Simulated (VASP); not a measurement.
# W in VASP: settings compared

W is run at these levels: PBE, RPBE; tasks: single point, relaxation of cell and atoms.

All numbers are computed with VASP 6.6.1; they aren't measurements. Logs are shortened: lines on timing, memory, paths and dates and some standing lists are left out, and cuts for length are marked.

## (1) The cell of the first run

It takes space group R-3m (No. 166, trigonal). The conventional cell has a = 4.470 Å, b = 4.470 Å, c = 2.799 Å, α = 90.00°, β = 90.00°, γ = 120.00°. W (site symmetry -3m) has 14 W at 2.74 to 3.18 Å within 3.6 Å.

## (2) Single point, PBE (equal xy, yz and zx shear strains of +1.5 %)

Contents of INCAR:

```
SYSTEM = W
  PREC = Accurate
  ENCUT = 520
  EDIFF = 1E-7
  ISMEAR = -1
  SIGMA = 0.08
  LREAL = .False.
  LASPH = .True.
  NELM = 100
  ALGO = Normal
  ISIF = 2
  LWAVE = .False.
  LCHARG = .False.
  GGA = PE
  NBANDS = 13
```

Contents of KPOINTS:

```
regular mesh
0
Gamma
  14 14 14
  0 0 0
```

Contents of POSCAR:

```
W
1.0
   -1.5683871840      1.5922712528      1.5922712528
    1.5922712528     -1.5683871840      1.5922712528
    1.5922712528      1.5922712528     -1.5683871840
W
1
Direct
    0.0000000000      0.0000000000      0.0000000000
```

Potentials or basis: VASP PAW PBE potentials, release 64 (W_sv).

The run is started by

```sh
> cat potpaw_PBE.64/W_sv/POTCAR > POTCAR
> mpirun -np 1 vasp_std > vasp.out
```

OUTCAR:

```text
SYSTEM = W
   PREC = Accurate
   ENCUT = 520
   EDIFF = 1E-7
   ISMEAR = -1
   LREAL = .False.
   LASPH = .True.
   NELM = 100
   ISIF = 2
   GGA = PE

 ion  position               nearest neighbor table
   1  0.000  0.000  0.000-

  LATTYP: Found a trigonal (rhomboedric) cell.
 ALAT       =     2.7441745287
 COS(alpha) =    -0.3265745861

  Lattice vectors:

 A1 = (  -1.5683871840,   1.5922712528,   1.5922712528)
 A2 = (   1.5922712528,  -1.5683871840,   1.5922712528)
 A3 = (   1.5922712528,   1.5922712528,  -1.5683871840)

Analysis of symmetry for initial positions (statically):
=====================================================================
 Subroutine PRICEL returns:
 Original cell was already a primitive cell.

 Routine SETGRP: Setting up the symmetry group for a
 trigonal (rhombohedral) supercell.

 Subroutine GETGRP returns: Found 12 space group operations
 (whereof 12 operations were pure point group operations)
 out of a pool of 12 trial point group operations.

The static configuration has the point symmetry D_3d.

Analysis of symmetry for dynamics (positions and initial velocities):
=====================================================================
 Subroutine PRICEL returns:
 Original cell was already a primitive cell.

 Routine SETGRP: Setting up the symmetry group for a
 trigonal (rhombohedral) supercell.

 Subroutine GETGRP returns: Found 12 space group operations
 (whereof 12 operations were pure point group operations)
 out of a pool of 12 trial point group operations.

The dynamic configuration has the point symmetry D_3d.

 Subroutine INISYM returns: Found 12 space group operations
 (whereof 12 operations are pure point group operations),
 and found     1 'primitive' translations

----------------------------------------------------------------------------------------

                                     Primitive cell

  volume of cell :      16.1450

  direct lattice vectors                    reciprocal lattice vectors
    -1.568387184  1.592271253  1.592271253    -0.004675711  0.311714060  0.311714060
     1.592271253 -1.568387184  1.592271253     0.311714060 -0.004675711  0.311714060
     1.592271253  1.592271253 -1.568387184     0.311714060  0.311714060 -0.004675711

  length of vectors
     2.744174529  2.744174529  2.744174529     0.440855048  0.440855048  0.440855048

  position of ions in fractional coordinates (direct lattice)
     0.000000000  0.000000000  0.000000000

  ion indices of the primitive-cell ions
   primitive index   ion index
                 1           1

----------------------------------------------------------------------------------------

 KPOINTS: regular mesh

Automatic generation of k-mesh.
 Grid dimensions read from file:
 generate k-points for:   14   14   14

 Generating k-lattice:

  Cartesian coordinates                     Fractional coordinates (reciprocal lattice)
    -0.000333979  0.022265290  0.022265290     0.071428571  0.000000000  0.000000000
     0.022265290 -0.000333979  0.022265290     0.000000000  0.071428571  0.000000000
     0.022265290  0.022265290 -0.000333979     0.000000000  0.000000000  0.071428571

  Length of vectors
     0.031489646  0.031489646  0.031489646

  Shift w.r.t. Gamma in fractional coordinates (k-lattice)
     0.000000000  0.000000000  0.000000000

 Subroutine IBZKPT returns following result:
 ===========================================

 Found    288 irreducible k-points:

 Following reciprocal coordinates:
            Coordinates               Weight
  0.000000  0.000000  0.000000      1.000000
  0.071429 -0.000000 -0.000000      6.000000
  0.142857 -0.000000 -0.000000      6.000000
  0.214286 -0.000000 -0.000000      6.000000
  0.285714 -0.000000 -0.000000      6.000000
  0.357143 -0.000000 -0.000000      6.000000
[... 16 lines left out ...]
  0.214286  0.142857 -0.000000     12.000000
  0.285714  0.142857 -0.000000     12.000000
 [... further k-points ...]
   k-points           NKPTS =    288   k-points in BZ     NKDIM =    288   number of bands    NBANDS=     13
   number of dos      NEDOS =    301   number of ions     NIONS =      1
   total plane-waves  NPLWV =   8000
   dimension x,y,z NGX =    20 NGY =   20 NGZ =   20
   dimension x,y,z NGXF=    40 NGYF=   40 NGZF=   40
   ions per type =               1
   NGX,Y,Z   is equivalent  to a cutoff of  12.12, 12.12, 12.12 a.u.
   NGXF,Y,Z  is equivalent  to a cutoff of  24.23, 24.23, 24.23 a.u.
 SYSTEM =  W
   PREC   = accura    normal or accurate (medium, high low for compatibility)
   ISTART =      0    job   : 0-new  1-cont  2-samecut
   ICHARG =      2    charge: 1-file 2-atom 10-const
   ISPIN  =      1    spin polarized calculation?
   LNONCOLLINEAR =      F non collinear calculations
   LSORBIT =      F    spin-orbit coupling
   LASPH  =      T    aspherical Exc in radial PAW
   ENCUT  =  520.0 eV  38.22 Ry    6.18 a.u.   5.10  5.10  5.10*2*pi/ulx,y,z
   NELM   =    100;   NELMIN=  2; NELMDL= -5     # of ELM steps
   EDIFF  = 0.1E-06   stopping-criterion for ELM
   LREAL  =      F    real-space projection
   EDIFFG = 0.1E-05   stopping-criterion for IOM
   NSW    =      0    number of steps for IOM
   IBRION =     -1    ionic relax: 0-MD 1-quasi-New 2-CG
   NFREE  =      0    steps in history (QN), initial steepest desc. (CG)
   ISIF   =      2    stress and relaxation
   ISYM   =      2    0-nonsym 1-usesym 2-fastsym
   POTIM  = 0.5000    time-step for ionic-motion
   TEBEG  =    0.0;   TEEND  =   0.0 temperature during run
   PSTRESS=    0.0 pullay stress
   NELECT =      14.0000    total number of electrons
   NUPDOWN=      -1.0000    fix difference up-down
   EMIN   =  10.00;   EMAX   =-10.00  energy-range for DOS
   EFERMI =   0.00;   METHOD = LEGACY
   ISMEAR =    -1;   SIGMA  =   0.08  broadening in eV -4-tet -1-fermi 0-gaus
   EFERMI_NEDOS =   21; number of points for ismear=-14 and -15
   IALGO  =     38    algorithm
   IMIX   =      4    mixing-type and parameters
     AMIX     =   0.40;   BMIX     =  1.00
     AMIX_MAG =   1.60;   BMIX_MAG =  1.00
  volume/ion in A,a.u.               =      16.15       108.95
  Fermi-wavevector in a.u.,A,eV,Ry     =   1.561127  2.950101 33.158976  2.437116
  Thomas-Fermi vector in A             =   2.664238
   LORBIT       =      0    0 simple, 1 ext, 2 COOP (PROOUT), +10 PAW based schemes
   GGA     = PE    functional components
[... 5 lines left out ...]
 non-spin polarized calculation
  energy-cutoff  :      520.00
  volume of cell :       16.15
 maximum number of plane-waves:       446
   NGX = 11   NGY = 11   NGZ = 11

 number of electron      14.0000000 magnetization

 Free energy of the ion-electron system (eV)
  ---------------------------------------------------
  ext. energy  EPLUGINS =         0.00000000
  ---------------------------------------------------
  free energy    TOTEN  =       -12.94939873 eV

  energy without entropy =      -12.93661224  energy(sigma->0) =      -12.94300549

 E-fermi :  11.2500     XC(G=0): -13.5377

 val. band max:       11.2049694421   @ k =  -0.4286   0.4286   0.0000
 cond. band min:      11.2690982644   @ k =   0.5000   0.4286   0.0714
 fundamental gap:      0.0641288223
 Fermi energy:        11.2499549148

 k-point     1 :       0.0000    0.0000    0.0000
  band No.  band energies     occupation
      1     -63.0348      2.00000
      2     -26.6606      2.00000
      3     -26.6020      2.00000
      4     -26.6020      2.00000
      5       1.6455      2.00000
      6       9.8356      2.00000
      7       9.8356      2.00000
      8      10.2415      1.99999
      9      13.4100      0.00000
     10      13.4100      0.00000
     11      25.5237      0.00000
     12      25.5237      0.00000
     13      25.9290      0.00000

 k-point     2 :       0.0714   -0.0000   -0.0000
  band No.  band energies     occupation
      1     -63.0290      2.00000
      2     -26.7118      2.00000
      3     -26.6327      2.00000
      4     -26.6026      2.00000
      5       1.8823      2.00000
      6       9.6989      2.00000
      7       9.8496      2.00000
      8      10.4024      1.99995
      9      13.2146      0.00000
     10      13.4175      0.00000
     11      25.8119      0.00000
     12      26.0795      0.00000
     13      26.2261      0.00000

 k-point     3 :       0.1429   -0.0000   -0.0000
  band No.  band energies     occupation
      1     -63.0128      2.00000
      2     -26.8781      2.00000
      3     -26.6927      2.00000
      4     -26.6040      2.00000
      5       2.5494      2.00000
      6       9.3376      2.00000
      7       9.6987      2.00000
      8      11.0193      1.89399
      9      12.8931      0.00000
     10      13.4569      0.00000
     11      26.2933      0.00000
     12      27.2655      0.00000
     13      27.3226      0.00000

 k-point     4 :       0.2143   -0.0000   -0.0000
  band No.  band energies     occupation
      1     -62.9892      2.00000
      2     -27.1207      2.00000
      3     -26.7694      2.00000
      4     -26.6062      2.00000
      5       3.4984      2.00000
      6       8.8626      2.00000
      7       9.3925      2.00000
      8      12.0735      0.00007
      9      12.8272      0.00000
     10      13.5626      0.00000
     11      26.2598      0.00000
     12      27.8233      0.00000
     13      28.9881      0.00000

 k-point     5 :       0.2857   -0.0000   -0.0000
  band No.  band energies     occupation
      1     -62.9630      2.00000
      2     -27.3829      2.00000
      3     -26.8517      2.00000
      4     -26.6086      2.00000
      5       4.4184      2.00000
      6       8.3871      2.00000
      7       9.3220      2.00000
      8      13.0380      0.00000
      9      13.4627      0.00000
     10      13.7542      0.00000
     11      25.3048      0.00000
     12      26.3647      0.00000
     13      31.1870      0.00000

 k-point     6 :       0.3571   -0.0000   -0.0000
  band No.  band energies     occupation
      1     -62.9394      2.00000
      2     -27.6124      2.00000
      3     -26.9244      2.00000
      4     -26.6108      2.00000
      5       4.9194      2.00000
      6       7.9958      2.00000
      7       9.9309      2.00000
      8      13.3239      0.00000
      9      14.0092      0.00000
     10      15.0253      0.00000
     11      24.0482      0.00000
     12      24.2422      0.00000
     13      30.9801      0.00000

 k-point     7 :       0.4286   -0.0000   -0.0000
  band No.  band energies     occupation
      1     -62.9229      2.00000
      2     -27.7675      2.00000
      3     -26.9742      2.00000
      4     -26.6124      2.00000
      5       5.0156      2.00000
      6       7.7421      2.00000
      7      11.0273      1.88349
      8      13.4449      0.00000
      9      14.2469      0.00000
     10      16.4292      0.00000
     11      22.4888      0.00000
     12      23.0894      0.00000
     13      28.7279      0.00000
[... 193 lines left out ...]
 k-point    20 :      -0.1429    0.0714    0.0000
  band No.  band energies     occupation
      1     -63.0168      2.00000
      2     -26.8099      2.00000
      3     -26.6819      2.00000
      4     -26.6215      2.00000
      5       2.3514      2.00000
      6       9.5581      2.00000
      7       9.8403      2.00000
      8      10.6733      1.99852
      9      12.8380      0.00000
     10      13.4441      0.00000
     11      26.1114      0.00000
     12      26.9116      0.00000
     13      27.2061      0.00000

 k-point    21 :      -0.0714    0.0714    0.0000
  band No.  band energies     occupation
      1     -63.0284      2.00000
      2     -26.6702      2.00000
      3     -26.6688      2.00000
      4     -26.6141      2.00000
      5       1.8906      2.00000
      6       9.7770      2.00000
      7      10.0740      2.00000
      8      10.1294      2.00000
      9      13.1540      0.00000
     10      13.4036      0.00000
     11      25.7437      0.00000
     12      26.0032      0.00000
     13      26.4659      0.00000

 k-point    22 :       0.1429    0.1429    0.0000
  band No.  band energies     occupation
      1     -62.9783      2.00000
      2     -27.1985      2.00000
      3     -26.7883      2.00000
      4     -26.6652      2.00000
      5       4.0504      2.00000
      6       8.8600      2.00000
      7       8.8668      2.00000
      8      12.4710      0.00000
      9      12.8943      0.00000
     10      13.9826      0.00000
     11      26.7583      0.00000
     12      27.4472      0.00000
     13      29.0334      0.00000

 k-point    23 :       0.2143    0.1429   -0.0000
  band No.  band energies     occupation
      1     -62.9547      2.00000
      2     -27.3903      2.00000
      3     -26.8933      2.00000
      4     -26.6823      2.00000
      5       4.9959      2.00000
      6       8.4147      2.00000
      7       8.7816      2.00000
      8      12.5815      0.00000
      9      14.1495      0.00000
     10      14.3901      0.00000
     11      25.1418      0.00000
     12      27.0193      0.00000
     13      30.0065      0.00000

 k-point    24 :       0.2857    0.1429   -0.0000
  band No.  band energies     occupation
      1     -62.9328      2.00000
      2     -27.5636      2.00000
      3     -26.9938      2.00000
      4     -26.6902      2.00000
      5       5.5643      2.00000
      6       8.0912      2.00000
      7       9.1942      2.00000
      8      12.9117      0.00000
      9      14.3199      0.00000
     10      15.9653      0.00000
     11      23.3222      0.00000
     12      25.4733      0.00000
     13      28.7407      0.00000

 [... further k-points ...]
[... 5 lines left out ...]
  --------------------------------------------------------------------------------------
  -------------------------------------------------------------------------------------
  Total        0.0614626      0.0614626      0.0614626     -0.2082625     -0.2082625     -0.2082625
  in kB        6.0993419      6.0993419      6.0993419    -20.6672845    -20.6672845    -20.6672845
  external PRESSURE =       6.0993419 kB  Pullay stress =       0.0000000 kB

 VOLUME and BASIS-vectors are now :
 -----------------------------------------------------------------------------
  energy-cutoff  :      520.00
  volume of cell :       16.15
      direct lattice vectors                 reciprocal lattice vectors
    -1.568387184  1.592271253  1.592271253    -0.004675711  0.311714060  0.311714060
     1.592271253 -1.568387184  1.592271253     0.311714060 -0.004675711  0.311714060
     1.592271253  1.592271253 -1.568387184     0.311714060  0.311714060 -0.004675711

 POSITION                                       TOTAL-FORCE (eV/Angst)
 -----------------------------------------------------------------------------------
      0.00000      0.00000      0.00000        -0.000000      0.000000     -0.000000
 -----------------------------------------------------------------------------------
    total drift:                                0.000000     -0.000000      0.000000

  FREE ENERGIE OF THE ION-ELECTRON SYSTEM (eV)
  ---------------------------------------------------
  free  energy   TOTEN  =       -12.9493987260 eV

  energy  without entropy=      -12.9366122440  energy(sigma->0) =      -12.94300549
```

Wall time 18 s (1 thread of Intel Xeon 6975P-C (Granite Rapids), shared host); peak memory 0.17 GiB.

What came out:

```yaml
Free_energy: -12.9494 eV
Pressure: 0.6 GPa
Band_gap_on_the_k_mesh: zero (band 7 reaches 15.88 eV, above the bottom of band 8 at 10.13 eV)
```

Stress tensor (GPa, compression positive):
```
 0.61 -2.07 -2.07
-2.07  0.61 -2.07
-2.07 -2.07  0.61
```

Levels at points of the mesh, in eV from the Fermi level:
```tsv
k point	band 5	band 6	band 7	band 8	band 9	band 10
(0.00, 0.00, 0.00)	-9.60	-1.41	-1.41	-1.01	2.16	2.16
(0.50, 0.00, 0.00)	-6.24	-3.60	0.43	2.13	3.10	5.80
(0.50, 0.50, 0.00)	-6.21	-3.52	0.67	1.94	2.87	6.01
(0.50, 0.50, 0.50)	-5.76	-5.76	4.63	5.12	5.12	7.87
```

Caveat: the cell differs from its parent crystal (equal xy, yz and zx shear strains of +1.5 %); spin-orbit coupling is left out, which moves the levels of the heavy elements.

(Continued in part 2 of 2.)
